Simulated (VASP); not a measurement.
Here is a VASP 6.6.1 calculation.

The input INCAR:

```
  ALGO = Normal
  EDIFF = 1E-6
  ENCUT = 520
  GGA = PE
  ISIF = 2
  ISMEAR = 0
  LASPH = T
  LCHARG = F
  LREAL = F
  LWAVE = F
  NBANDS = 32
  NELM = 100
  PREC = Accurate
  SIGMA = 0.01
```

File KPOINTS:

```
k-points
0
Gamma
  6 6 6
```

The input POSCAR:

```
Bi2Te3
1.0
    2.1930000000      1.2661290000     10.1656670000
   -2.1930000000      1.2661290000     10.1656670000
    0.0000000000     -2.5322580000     10.1656670000
Bi Te
2 3
Direct
    0.4000000000      0.4000000000      0.4000000000
    0.6000000000      0.6000000000      0.6000000000
    0.0000000000      0.0000000000      0.0000000000
    0.2095000000      0.2095000000      0.2095000000
    0.7905000000      0.7905000000      0.7905000000
```

Potentials or basis: VASP PAW PBE potentials, release 64 (Bi_d, Te).

Command:

```sh
$ cat potpaw_PBE.64/Bi_d/POTCAR potpaw_PBE.64/Te/POTCAR > POTCAR
$ mpirun -np 1 vasp_std > vasp.out
```

Q: Predict the band gap on the k mesh.

A: 0.28 eV.

Q: Estimate the pressure.

A: 1.9 GPa.

Forces in eV/Å, atoms in the order of the input:
```
Bi   0.000  0.000  0.016
Bi   0.000  0.000 -0.016
Te   0.000  0.000  0.000
Te   0.000  0.000  0.025
Te   0.000  0.000 -0.025
```

Caveat: spin-orbit coupling is left out, which moves the levels of the heavy elements. A k mesh can miss the band edges.

Cost: the PBE single point behind this (5 atoms in its input) took 7.2 min on one MPI rank of Intel Xeon 6975P-C (Granite Rapids). The host was shared with other jobs, which can slow a run.
